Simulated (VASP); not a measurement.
# W2Se (Immm) in VASP: single point with PBE

Aim: the single point of W2Se with PBE.

All numbers are computed with VASP 6.6.1; they aren't measurements. Logs are shortened: lines on timing, memory, paths and dates and some standing lists are left out, and cuts for length are marked.

### Step 1. The cell of the first run

It takes space group Immm (No. 71, orthorhombic). The conventional cell has a = 3.015 Å, b = 4.238 Å, c = 7.753 Å, α = 90.00°, β = 90.00°, γ = 90.00°. Within 3.4 Å of W (site symmetry mm2) lie 5 Se at 2.54 to 2.92 Å and 7 W at 2.67 to 3.01 Å. Se (site symmetry mmm) has 10 W at 2.54 to 2.92 Å and 2 Se at 3.01 Å within 3.4 Å.

The cell was generated, and may not be a known phase.

### Step 2. Single point, PBE

INCAR

```
SYSTEM = W2Se
PREC = Accurate
ENCUT = 500
EDIFF = 1E-6
ISMEAR = 0
SIGMA = 0.2
LREAL = .False.
LASPH = .True.
NELM = 120
ALGO = Normal
ISIF = 2
LWAVE = .False.
LCHARG = .True.
GGA = PE
LELF = .True.
LVHAR = .True.
NBANDS = 24
GGA_COMPAT = .False.
```

KPOINTS

```
regular mesh
0
Gamma
  6 6 6
  0 0 0
```

POSCAR

```
W2Se
1.0
   -1.5074678941      2.1188801161      3.8765131812
    1.5074678941     -2.1188801161      3.8765131812
    1.5074678941      2.1188801161     -3.8765131812
W Se
2 1
Direct
    0.6721093152      0.6721093152      0.0000000000
    0.3278906848      0.3278906848      0.0000000000
    0.0000000000      0.0000000000      0.0000000000
```

Potentials or basis: VASP PAW PBE potentials, release 64 (W_sv, Se).

On the command line:

```sh
$ cat potpaw_PBE.64/W_sv/POTCAR potpaw_PBE.64/Se/POTCAR > POTCAR
$ mpirun -np 1 vasp_std > vasp.out
```

OUTCAR:

```text
SYSTEM = W2Se
   PREC = Accurate
   ENCUT = 500
   EDIFF = 1E-6
   ISMEAR = 0
   LREAL = .False.
   LASPH = .True.
   NELM = 120
   ISIF = 2
   GGA = PE

 ion  position               nearest neighbor table
   1  0.672  0.672  0.000-   3 2.54   2 2.67   2 2.87   2 2.87   2 2.87   2 2.87   3 2.92   3 2.92
                             3 2.92   3 2.92
   2  0.328  0.328  0.000-   3 2.54   1 2.67   1 2.87   1 2.87   1 2.87   1 2.87   3 2.92   3 2.92
                             3 2.92   3 2.92
   3  0.000  0.000  0.000-   1 2.54   2 2.54   1 2.92   2 2.92   1 2.92   1 2.92   1 2.92   2 2.92
                             2 2.92   2 2.92

  LATTYP: Found a body centered orthorhombic cell.
 ALAT       =     3.0149357882
 B/A-ratio  =     1.4055888848
 C/A-ratio  =     2.5715394645

  Lattice vectors:

 A1 = (  -1.5074678941,   2.1188801161,   3.8765131812)
 A2 = (   1.5074678941,  -2.1188801161,   3.8765131812)
 A3 = (   1.5074678941,   2.1188801161,  -3.8765131812)

Analysis of symmetry for initial positions (statically):
=====================================================================
 Subroutine PRICEL returns:
 Original cell was already a primitive cell.

 Routine SETGRP: Setting up the symmetry group for a
 body centered orthorhombic supercell.

 Subroutine GETGRP returns: Found  8 space group operations
 (whereof  8 operations were pure point group operations)
 out of a pool of  8 trial point group operations.

The static configuration has the point symmetry D_2h.

Analysis of symmetry for dynamics (positions and initial velocities):
=====================================================================
 Subroutine PRICEL returns:
 Original cell was already a primitive cell.

 Routine SETGRP: Setting up the symmetry group for a
 body centered orthorhombic supercell.

 Subroutine GETGRP returns: Found  8 space group operations
 (whereof  8 operations were pure point group operations)
 out of a pool of  8 trial point group operations.

The dynamic configuration has the point symmetry D_2h.

 Subroutine INISYM returns: Found  8 space group operations
 (whereof  8 operations are pure point group operations),
 and found     1 'primitive' translations

----------------------------------------------------------------------------------------

                                     Primitive cell

  volume of cell :      49.5286

  direct lattice vectors                    reciprocal lattice vectors
    -1.507467894  2.118880116  3.876513181     0.000000000  0.235973709  0.128981891
     1.507467894 -2.118880116  3.876513181     0.331682023  0.000000000  0.128981891
     1.507467894  2.118880116 -3.876513181     0.331682023  0.235973709  0.000000000

  length of vectors
     4.667918898  4.667918898  4.667918898     0.268923631  0.355878199  0.407058418

  position of ions in fractional coordinates (direct lattice)
     0.672109315  0.672109315  0.000000000
     0.327890685  0.327890685  0.000000000
     0.000000000  0.000000000  0.000000000

  ion indices of the primitive-cell ions
   primitive index   ion index
                 1           1
                 2           2
                 3           3

----------------------------------------------------------------------------------------

 KPOINTS: regular mesh

Automatic generation of k-mesh.
 Grid dimensions read from file:
 generate k-points for:    6    6    6

 Generating k-lattice:

  Cartesian coordinates                     Fractional coordinates (reciprocal lattice)
     0.000000000  0.039328952  0.021496982     0.166666667  0.000000000 -0.000000000
     0.055280337  0.000000000  0.021496982    -0.000000000  0.166666667  0.000000000
     0.055280337  0.039328952  0.000000000    -0.000000000  0.000000000  0.166666667

  Length of vectors
     0.044820605  0.059313033  0.067843070

  Shift w.r.t. Gamma in fractional coordinates (k-lattice)
     0.000000000  0.000000000  0.000000000

 Subroutine IBZKPT returns following result:
 ===========================================

 Found     46 irreducible k-points:

 Following reciprocal coordinates:
            Coordinates               Weight
  0.000000  0.000000  0.000000      1.000000
  0.166667  0.000000 -0.000000      4.000000
  0.333333 -0.000000  0.000000      4.000000
  0.500000  0.000000 -0.000000      2.000000
  0.000000  0.166667 -0.000000      4.000000
  0.166667  0.166667 -0.000000      8.000000
[... 16 lines left out ...]
 -0.166667  0.166667  0.166667      2.000000
  0.166667  0.333333  0.166667      4.000000
 [... further k-points ...]
   k-points           NKPTS =     46   k-points in BZ     NKDIM =     46   number of bands    NBANDS=     24
   number of dos      NEDOS =    301   number of ions     NIONS =      3
   total plane-waves  NPLWV =  46656
   dimension x,y,z NGX =    36 NGY =   36 NGZ =   36
   dimension x,y,z NGXF=    72 NGYF=   72 NGZF=   72
   ions per type =               2   1
   NGX,Y,Z   is equivalent  to a cutoff of  12.82, 12.82, 12.82 a.u.
   NGXF,Y,Z  is equivalent  to a cutoff of  25.64, 25.64, 25.64 a.u.
 SYSTEM =  W2Se
   PREC   = accura    normal or accurate (medium, high low for compatibility)
   ISTART =      0    job   : 0-new  1-cont  2-samecut
   ICHARG =      2    charge: 1-file 2-atom 10-const
   ISPIN  =      1    spin polarized calculation?
   LNONCOLLINEAR =      F non collinear calculations
   LSORBIT =      F    spin-orbit coupling
   LASPH  =      T    aspherical Exc in radial PAW
   ENCUT  =  500.0 eV  36.75 Ry    6.06 a.u.   8.51  8.51  8.51*2*pi/ulx,y,z
   NELM   =    120;   NELMIN=  2; NELMDL= -5     # of ELM steps
   EDIFF  = 0.1E-05   stopping-criterion for ELM
   LREAL  =      F    real-space projection
   EDIFFG = 0.1E-04   stopping-criterion for IOM
   NSW    =      0    number of steps for IOM
   IBRION =     -1    ionic relax: 0-MD 1-quasi-New 2-CG
   NFREE  =      0    steps in history (QN), initial steepest desc. (CG)
   ISIF   =      2    stress and relaxation
   ISYM   =      2    0-nonsym 1-usesym 2-fastsym
   POTIM  = 0.5000    time-step for ionic-motion
   TEBEG  =    0.0;   TEEND  =   0.0 temperature during run
   PSTRESS=    0.0 pullay stress
   NELECT =      34.0000    total number of electrons
   NUPDOWN=      -1.0000    fix difference up-down
   EMIN   =  10.00;   EMAX   =-10.00  energy-range for DOS
   EFERMI =   0.00;   METHOD = LEGACY
   ISMEAR =     0;   SIGMA  =   0.20  broadening in eV -4-tet -1-fermi 0-gaus
   EFERMI_NEDOS =   21; number of points for ismear=-14 and -15
   IALGO  =     38    algorithm
   IMIX   =      4    mixing-type and parameters
     AMIX     =   0.40;   BMIX     =  1.00
     AMIX_MAG =   1.60;   BMIX_MAG =  1.00
  volume/ion in A,a.u.               =      16.51       111.41
  Fermi-wavevector in a.u.,A,eV,Ry     =   1.444162  2.729070 28.376362  2.085604
  Thomas-Fermi vector in A             =   2.562488
   LORBIT       =      0    0 simple, 1 ext, 2 COOP (PROOUT), +10 PAW based schemes
   GGA     = PE    functional components
   LHFCALC =     F    Hartree Fock is set to
   AEXX    =    0.0000 exact exchange contribution
   IVDW    =     0    specifies the selected vdW correction
   LEPSILON=     F    determine dielectric tensor
   LRPA    =     F    only Hartree local field effects (RPA)
 non-spin polarized calculation
 Gauss-broadening in eV      SIGMA  =   0.20
  energy-cutoff  :      500.00
  volume of cell :       49.53
 maximum number of plane-waves:      1289
 NGX is ok and might be reduce to    36

 number of electron      34.0000001 magnetization

 Free energy of the ion-electron system (eV)
  ---------------------------------------------------
  ext. energy  EPLUGINS =         0.00000000
  ---------------------------------------------------
  free energy    TOTEN  =       -27.51939266 eV

  energy without entropy =      -27.47855967  energy(sigma->0) =      -27.49897616

 E-fermi :  10.0973     XC(G=0): -12.7780

 val. band max:       10.0513521700   @ k =   0.0000   0.0000   0.0000
 cond. band min:      10.1105693992   @ k =   0.1667   0.0000  -0.0000
 fundamental gap:      0.0592172292
 Fermi energy:        10.0973285493

 k-point     1 :       0.0000    0.0000    0.0000
  band No.  band energies     occupation
      1     -63.8607      2.00000
      2     -63.7538      2.00000
      3     -28.4361      2.00000
      4     -28.2579      2.00000
      5     -27.9240      2.00000
      6     -27.7919      2.00000
[... 16 lines left out ...]
     23      14.9743      0.00000
     24      15.5917      0.00000

 k-point     2 :       0.1667    0.0000   -0.0000
  band No.  band energies     occupation
      1     -63.8547      2.00000
      2     -63.7599      2.00000
      3     -28.4420      2.00000
      4     -28.2477      2.00000
      5     -27.9137      2.00000
      6     -27.7963      2.00000
[... 16 lines left out ...]
     23      13.9924      0.00000
     24      15.9663      0.00000

 k-point     3 :       0.3333   -0.0000    0.0000
  band No.  band energies     occupation
      1     -63.8393      2.00000
      2     -63.7753      2.00000
      3     -28.4601      2.00000
      4     -28.2083      2.00000
      5     -27.8871      2.00000
      6     -27.8582      2.00000
[... 16 lines left out ...]
     23      13.9555      0.00000
     24      16.1418      0.00000
[... 514 lines left out ...]
 k-point    23 :      -0.1667    0.1667    0.1667
  band No.  band energies     occupation
      1     -63.8315      2.00000
      2     -63.7578      2.00000
      3     -28.4255      2.00000
      4     -28.1671      2.00000
      5     -28.0903      2.00000
      6     -28.0398      2.00000
[... 16 lines left out ...]
     23      15.1091      0.00000
     24      18.2760      0.00000

 k-point    24 :       0.1667    0.3333    0.1667
  band No.  band energies     occupation
      1     -63.8107      2.00000
      2     -63.7702      2.00000
      3     -28.3913      2.00000
      4     -28.3467      2.00000
      5     -28.2686      2.00000
      6     -27.8512      2.00000
[... 16 lines left out ...]
     23      14.7051      0.00000
     24      15.4005      0.00000

 [... further k-points ...]

------------------------ aborting loop because EDIFF is reached ----------------------------------------

  FORCE on cell =-STRESS in cart. coord.  units (eV):
  Direction    XX          YY          ZZ          XY          YZ          ZX
  --------------------------------------------------------------------------------------
  -------------------------------------------------------------------------------------
  Total        0.0367043     -0.0715773      0.2533772      0.0000000      0.0000000      0.0000000
  in kB        1.1873307     -2.3154222      8.1963857      0.0000000      0.0000000      0.0000000
  external PRESSURE =       2.3560981 kB  Pullay stress =       0.0000000 kB

 VOLUME and BASIS-vectors are now :
 -----------------------------------------------------------------------------
  energy-cutoff  :      500.00
  volume of cell :       49.53
      direct lattice vectors                 reciprocal lattice vectors
    -1.507467894  2.118880116  3.876513181     0.000000000  0.235973709  0.128981891
     1.507467894 -2.118880116  3.876513181     0.331682023  0.000000000  0.128981891
     1.507467894  2.118880116 -3.876513181     0.331682023  0.235973709  0.000000000

 POSITION                                       TOTAL-FORCE (eV/Angst)
 -----------------------------------------------------------------------------------
      0.00000      0.00000      5.21088         0.000000      0.000000      0.000651
      0.00000      0.00000      2.54215        -0.000000     -0.000000     -0.000651
      0.00000      0.00000      0.00000        -0.000000      0.000000      0.000000
 -----------------------------------------------------------------------------------
    total drift:                                0.000000      0.000000     -0.000000

  FREE ENERGIE OF THE ION-ELECTRON SYSTEM (eV)
  ---------------------------------------------------
  free  energy   TOTEN  =       -27.5193926577 eV

  energy  without entropy=      -27.4785596674  energy(sigma->0) =      -27.49897616
```

Run time: 82 s. Hardware: 1 thread of Intel Xeon (Emerald Rapids), shared host; peak memory 0.23 GiB.

What came out:

* Free energy: -27.5194 eV
* Pressure: 0.2 GPa
* Band gap on the k mesh: zero (bands 17 and 18 overlap by 0.92 eV)

Levels at points of the mesh, in eV from the Fermi level:
```csv
k point,band 14,band 15,band 16,band 17,band 18,band 19,band 20,band 21
"(0.00, 0.00, 0.00)",-1.90,-1.29,-0.71,-0.65,-0.05,1.84,3.43,3.79
"(0.50, 0.00, 0.00)",-1.95,-1.03,-1.02,-0.62,1.22,1.98,2.18,2.92
"(0.00, 0.50, 0.00)",-3.40,-1.04,-0.63,0.04,1.12,1.23,3.21,3.50
"(0.50, 0.50, 0.00)",-2.12,-1.65,-1.55,-0.98,0.20,1.79,3.18,3.51
"(0.50, 0.50, 0.50)",-1.55,-1.40,-0.29,-0.26,0.22,0.49,1.51,2.31
```

Caveat: the k points lie up to 0.37 Å⁻¹ apart, too coarse for converged energies and pressures of a metal; spin-orbit coupling is left out, which moves the levels of the heavy elements.

The gap in the log of VASP goes by the Fermi energy; the results here count the filled bands.